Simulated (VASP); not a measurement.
# TaSi (CsCl type) (Pm-3m) in VASP: single point with PBEsol

Aim: the single point of TaSi (CsCl type) with PBEsol.

Everything below comes from runs of VASP 6.6.1. Logs are shortened: lines on timing, memory, paths and dates and some standing lists are left out, and cuts for length are marked.

### Step 1. The cell of the first run

Symmetry: Pm-3m, No. 221, cubic system. The conventional cell has a = 3.071 Å, b = 3.071 Å, c = 3.071 Å, α = 90.00°, β = 90.00°, γ = 90.00°. Ta (site symmetry m-3m) has 8 Si at 2.66 Å and 6 Ta at 3.07 Å within 3.5 Å. Si (site symmetry m-3m) has 8 Ta at 2.66 Å and 6 Si at 3.07 Å within 3.5 Å.

### Step 2. Single point, PBEsol

The input, INCAR:

```
ALGO = Normal
EDIFF = 1E-6
ENCUT = 500
GGA = PS
GGA_COMPAT = False
ISIF = 2
ISMEAR = -4
LASPH = True
LCHARG = True
LELF = True
LREAL = False
LVHAR = True
LWAVE = False
NBANDS = 14
NELM = 120
PREC = Accurate
SIGMA = 0.1
```

The input, KPOINTS:

```
k-points
0
Gamma
  14 14 14
```

The input, POSCAR:

```
TaSi
1.0
    3.0714922894      0.0000000000      0.0000000000
    0.0000000000      3.0714922894      0.0000000000
    0.0000000000      0.0000000000      3.0714922894
Ta Si
1 1
Direct
    0.0000000000      0.0000000000      0.0000000000
    0.5000000000      0.5000000000      0.5000000000
```

Potentials or basis: VASP PAW PBE potentials, release 64 (Ta_pv, Si).

Started as:

```bash
cat potpaw_PBE.64/Ta_pv/POTCAR potpaw_PBE.64/Si/POTCAR > POTCAR
mpirun -np 1 vasp_std > vasp.out
```

OUTCAR:

```text
EDIFF = 1E-6
   ENCUT = 500
   GGA = PS
   ISIF = 2
   ISMEAR = -4
   LASPH = True
   LREAL = False
   NELM = 120
   PREC = Accurate

 ion  position               nearest neighbor table
   1  0.000  0.000  0.000-   2 2.66   2 2.66   2 2.66   2 2.66   2 2.66   2 2.66   2 2.66   2 2.66

   2  0.500  0.500  0.500-   1 2.66   1 2.66   1 2.66   1 2.66   1 2.66   1 2.66   1 2.66   1 2.66

  LATTYP: Found a simple cubic cell.
 ALAT       =     3.0714922894

  Lattice vectors:

 A1 = (   3.0714922894,   0.0000000000,   0.0000000000)
 A2 = (   0.0000000000,   3.0714922894,   0.0000000000)
 A3 = (   0.0000000000,   0.0000000000,   3.0714922894)

Analysis of symmetry for initial positions (statically):
=====================================================================
 Subroutine PRICEL returns:
 Original cell was already a primitive cell.

 Routine SETGRP: Setting up the symmetry group for a
 simple cubic supercell.

 Subroutine GETGRP returns: Found 48 space group operations
 (whereof 48 operations were pure point group operations)
 out of a pool of 48 trial point group operations.

The static configuration has the point symmetry O_h .

Analysis of symmetry for dynamics (positions and initial velocities):
=====================================================================
 Subroutine PRICEL returns:
 Original cell was already a primitive cell.

 Routine SETGRP: Setting up the symmetry group for a
 simple cubic supercell.

 Subroutine GETGRP returns: Found 48 space group operations
 (whereof 48 operations were pure point group operations)
 out of a pool of 48 trial point group operations.

The dynamic configuration has the point symmetry O_h .

 Subroutine INISYM returns: Found 48 space group operations
 (whereof 48 operations are pure point group operations),
 and found     1 'primitive' translations

----------------------------------------------------------------------------------------

                                     Primitive cell

  volume of cell :      28.9767

  direct lattice vectors                    reciprocal lattice vectors
     3.071492289  0.000000000  0.000000000     0.325574641  0.000000000  0.000000000
     0.000000000  3.071492289  0.000000000     0.000000000  0.325574641  0.000000000
     0.000000000  0.000000000  3.071492289     0.000000000  0.000000000  0.325574641

  length of vectors
     3.071492289  3.071492289  3.071492289     0.325574641  0.325574641  0.325574641

  position of ions in fractional coordinates (direct lattice)
     0.000000000  0.000000000  0.000000000
     0.500000000  0.500000000  0.500000000

  ion indices of the primitive-cell ions
   primitive index   ion index
                 1           1
                 2           2

----------------------------------------------------------------------------------------

 KPOINTS: k-points

Automatic generation of k-mesh.
 Grid dimensions read from file:
 generate k-points for:   14   14   14

 Generating k-lattice:

  Cartesian coordinates                     Fractional coordinates (reciprocal lattice)
     0.023255332  0.000000000  0.000000000     0.071428571  0.000000000  0.000000000
     0.000000000  0.023255332  0.000000000     0.000000000  0.071428571  0.000000000
     0.000000000  0.000000000  0.023255332     0.000000000  0.000000000  0.071428571

  Length of vectors
     0.023255332  0.023255332  0.023255332

  Shift w.r.t. Gamma in fractional coordinates (k-lattice)
     0.000000000  0.000000000  0.000000000

 TETIRR: Found   1360 inequivalent tetrahedra from    16464

 Subroutine IBZKPT returns following result:
 ===========================================

 Found    120 irreducible k-points:

 Following reciprocal coordinates:
            Coordinates               Weight
  0.000000  0.000000  0.000000      1.000000
  0.071429  0.000000  0.000000      6.000000
  0.142857  0.000000  0.000000      6.000000
  0.214286  0.000000  0.000000      6.000000
  0.285714  0.000000  0.000000      6.000000
  0.357143  0.000000  0.000000      6.000000
[... 16 lines left out ...]
  0.285714  0.214286  0.000000     24.000000
  0.357143  0.214286  0.000000     24.000000
 [... further k-points ...]
   k-points           NKPTS =    120   k-points in BZ     NKDIM =    120   number of bands    NBANDS=     14
   number of dos      NEDOS =    301   number of ions     NIONS =      2
   total plane-waves  NPLWV =  13824
   dimension x,y,z NGX =    24 NGY =   24 NGZ =   24
   dimension x,y,z NGXF=    48 NGYF=   48 NGZF=   48
   ions per type =               1   1
   NGX,Y,Z   is equivalent  to a cutoff of  12.99, 12.99, 12.99 a.u.
   NGXF,Y,Z  is equivalent  to a cutoff of  25.98, 25.98, 25.98 a.u.
 SYSTEM =  unknown system
   PREC   = accura    normal or accurate (medium, high low for compatibility)
   ISTART =      0    job   : 0-new  1-cont  2-samecut
   ICHARG =      2    charge: 1-file 2-atom 10-const
   ISPIN  =      1    spin polarized calculation?
   LNONCOLLINEAR =      F non collinear calculations
   LSORBIT =      F    spin-orbit coupling
   LASPH  =      T    aspherical Exc in radial PAW
   ENCUT  =  500.0 eV  36.75 Ry    6.06 a.u.   5.60  5.60  5.60*2*pi/ulx,y,z
   NELM   =    120;   NELMIN=  2; NELMDL= -5     # of ELM steps
   EDIFF  = 0.1E-05   stopping-criterion for ELM
   LREAL  =      F    real-space projection
   EDIFFG = 0.1E-04   stopping-criterion for IOM
   NSW    =      0    number of steps for IOM
   IBRION =     -1    ionic relax: 0-MD 1-quasi-New 2-CG
   NFREE  =      0    steps in history (QN), initial steepest desc. (CG)
   ISIF   =      2    stress and relaxation
   ISYM   =      2    0-nonsym 1-usesym 2-fastsym
   POTIM  = 0.5000    time-step for ionic-motion
   TEBEG  =    0.0;   TEEND  =   0.0 temperature during run
   PSTRESS=    0.0 pullay stress
   NELECT =      15.0000    total number of electrons
   NUPDOWN=      -1.0000    fix difference up-down
   EMIN   =  10.00;   EMAX   =-10.00  energy-range for DOS
   EFERMI =   0.00;   METHOD = LEGACY
   ISMEAR =    -4;   SIGMA  =   0.10  broadening in eV -4-tet -1-fermi 0-gaus
   EFERMI_NEDOS =   21; number of points for ismear=-14 and -15
   IALGO  =     38    algorithm
   IMIX   =      4    mixing-type and parameters
     AMIX     =   0.40;   BMIX     =  1.00
     AMIX_MAG =   1.60;   BMIX_MAG =  1.00
  volume/ion in A,a.u.               =      14.49        97.77
  Fermi-wavevector in a.u.,A,eV,Ry     =   1.314486  2.484018 23.509130  1.727872
  Thomas-Fermi vector in A             =   2.444735
   LORBIT       =      0    0 simple, 1 ext, 2 COOP (PROOUT), +10 PAW based schemes
   GGA     = PS    functional components
   LHFCALC =     F    Hartree Fock is set to
   AEXX    =    0.0000 exact exchange contribution
   IVDW    =     0    specifies the selected vdW correction
   LEPSILON=     F    determine dielectric tensor
   LRPA    =     F    only Hartree local field effects (RPA)
 non-spin polarized calculation
 Fermi weights with tetrahedron method witout Bloechl corrections
  energy-cutoff  :      500.00
  volume of cell :       28.98
 maximum number of plane-waves:       756
 NGX is ok and might be reduce to    24

 number of electron      15.0000003 magnetization

 Free energy of the ion-electron system (eV)
  ---------------------------------------------------
  ext. energy  EPLUGINS =         0.00000000
  ---------------------------------------------------
  free energy    TOTEN  =       -18.51647773 eV

  energy without entropy =      -18.51647773  energy(sigma->0) =      -18.51647773

 E-fermi :   8.7151     XC(G=0): -12.6056

 val. band max:        8.9029032577   @ k =   0.2143   0.2143   0.2143
 cond. band min:       8.4995168350   @ k =   0.5000   0.4286   0.2857
 fundamental gap:     -0.4033864227
 Fermi energy:         8.7151375702

 k-point     1 :       0.0000    0.0000    0.0000
  band No.  band energies     occupation
      1     -25.0424      2.00000
      2     -25.0424      2.00000
      3     -25.0424      2.00000
      4      -3.6680      2.00000
      5       5.6009      2.00000
      6       5.6009      2.00000
      7      11.2704      0.00000
      8      11.2704      0.00000
      9      11.2704      0.00000
     10      11.7594      0.00000
     11      11.7594      0.00000
     12      11.7594      0.00000
     13      17.9517      0.00000
     14      19.7167      0.00000

 k-point     2 :       0.0714    0.0000    0.0000
  band No.  band energies     occupation
      1     -25.0671      2.00000
      2     -25.0401      2.00000
      3     -25.0401      2.00000
      4      -3.5636      2.00000
      5       5.5703      2.00000
      6       5.6541      2.00000
      7      10.5697      0.00000
      8      10.5697      0.00000
      9      11.0503      0.00000
     10      11.7893      0.00000
     11      12.4958      0.00000
     12      12.4958      0.00000
     13      18.2657      0.00000
     14      19.2538      0.00000

 k-point     3 :       0.1429    0.0000    0.0000
  band No.  band energies     occupation
      1     -25.1360      2.00000
      2     -25.0339      2.00000
      3     -25.0339      2.00000
      4      -3.2565      2.00000
      5       5.3860      2.00000
      6       5.8091      2.00000
      7       9.7392      0.01191
      8       9.7392      0.00000
      9      10.7094      0.00000
     10      11.8747      0.00000
     11      13.4418      0.00000
     12      13.4418      0.00000
     13      18.1938      0.00000
     14      18.7543      0.00000

 k-point     4 :       0.2143    0.0000    0.0000
  band No.  band energies     occupation
      1     -25.2340      2.00000
      2     -25.0250      2.00000
      3     -25.0250      2.00000
      4      -2.7628      2.00000
      5       4.8682      2.00000
      6       6.0519      2.00000
      7       9.0002      0.74128
      8       9.0002      0.30373
      9      10.7564      0.00000
     10      12.0029      0.00000
     11      14.4000      0.00000
     12      14.4000      0.00000
     13      16.9729      0.00000
     14      19.0409      0.00000

 k-point     5 :       0.2857    0.0000    0.0000
  band No.  band energies     occupation
      1     -25.3408      2.00000
      2     -25.0150      2.00000
      3     -25.0150      2.00000
      4      -2.1048      2.00000
      5       4.0005      2.00000
      6       6.3539      2.00000
      7       8.3909      1.97127
      8       8.3909      1.79694
      9      11.3671      0.00000
     10      12.1524      0.00000
     11      15.3667      0.00000
[... 276 lines left out ...]
 k-point    22 :       0.2143    0.2143    0.0000
  band No.  band energies     occupation
      1     -25.2207      2.00000
      2     -25.2031      2.00000
      3     -25.0078      2.00000
      4      -1.9601      2.00000
      5       4.9945      2.00000
      6       5.5456      2.00000
      7       7.9275      2.00000
      8       8.9314      0.53849
      9      10.6042      0.00000
     10      12.1433      0.00000
     11      13.1345      0.00000
     12      16.3308      0.00000
     13      17.6092      0.00000
     14      21.0917      0.00000

 k-point    23 :       0.2857    0.2143    0.0000
  band No.  band energies     occupation
      1     -25.3169      2.00000
      2     -25.1986      2.00000
      3     -24.9980      2.00000
      4      -1.3950      2.00000
      5       4.2404      2.00000
      6       5.7248      2.00000
      7       7.8940      2.00000
      8       8.6723      1.74959
      9      10.4796      0.00000
     10      12.3838      0.00000
     11      13.4296      0.00000
     12      16.7990      0.00000
     13      17.2737      0.00000
     14      20.0706      0.00000

 k-point    24 :       0.3571    0.2143    0.0000
  band No.  band energies     occupation
      1     -25.4088      2.00000
      2     -25.1875      2.00000
      3     -24.9891      2.00000
      4      -0.7411      2.00000
      5       3.3343      2.00000
      6       6.0066      2.00000
      7       7.7557      2.00000
      8       8.3589      1.99999
      9      10.5699      0.00000
     10      12.9188      0.00000
     11      13.9859      0.00000
     12      16.7893      0.00000
     13      16.8825      0.00000
     14      18.7848      0.00000

 [... further k-points ...]

------------------------ aborting loop because EDIFF is reached ----------------------------------------

  FORCE on cell =-STRESS in cart. coord.  units (eV):
  Direction    XX          YY          ZZ          XY          YZ          ZX
  --------------------------------------------------------------------------------------
  -------------------------------------------------------------------------------------
  Total        2.0595337      2.0595337      2.0595337      0.0000000     -0.0000000      0.0000000
  in kB      113.8757373    113.8757373    113.8757373      0.0000000     -0.0000000      0.0000000
  external PRESSURE =     113.8757373 kB  Pullay stress =       0.0000000 kB

 VOLUME and BASIS-vectors are now :
 -----------------------------------------------------------------------------
  energy-cutoff  :      500.00
  volume of cell :       28.98
      direct lattice vectors                 reciprocal lattice vectors
     3.071492289  0.000000000  0.000000000     0.325574641  0.000000000  0.000000000
     0.000000000  3.071492289  0.000000000     0.000000000  0.325574641  0.000000000
     0.000000000  0.000000000  3.071492289     0.000000000  0.000000000  0.325574641

 POSITION                                       TOTAL-FORCE (eV/Angst)
 -----------------------------------------------------------------------------------
      0.00000      0.00000      0.00000         0.000000      0.000000      0.000000
      1.53575      1.53575      1.53575         0.000000      0.000000      0.000000
 -----------------------------------------------------------------------------------
    total drift:                               -0.000000      0.000000      0.000000

  FREE ENERGIE OF THE ION-ELECTRON SYSTEM (eV)
  ---------------------------------------------------
  free  energy   TOTEN  =       -18.5164777314 eV

  energy  without entropy=      -18.5164777314  energy(sigma->0) =      -18.51647773
```

Run time: 32 s. Hardware: 1 thread of Intel Xeon 8481C, shared host; peak memory 0.18 GiB.

Results:

```yaml
Free_energy: -18.5165 eV
Pressure: 11.4 GPa
Band_gap_on_the_k_mesh: zero (an odd number of electrons rules out a gap without spin polarisation)
```

Levels at points of the mesh, in eV from the Fermi level:
```
           k point  band 4  band 5  band 6  band 7  band 8  band 9  band 10  band 11
(0.00, 0.00, 0.00)  -12.38   -3.11   -3.11    2.56    2.56    2.56     3.04     3.04
(0.50, 0.00, 0.00)   -8.41   -7.66   -1.71   -1.15   -1.15    3.72     5.28     5.40
(0.50, 0.50, 0.00)   -8.57   -3.32   -3.32   -3.13    0.48    0.48     5.09     5.67
(0.50, 0.50, 0.50)   -5.74   -5.74   -5.74   -3.71    3.62    3.62     3.62     5.89
```

Caveat: the cell stands under pressure; the PAW data sets were made with another functional, which shifts forces and pressure a little; spin-orbit coupling is left out, which moves the levels of the heavy elements; an odd number of electrons without spin polarisation forces a metal; a magnetic or distorted state may lie lower; tetrahedron occupations give inexact forces and stress in metals.
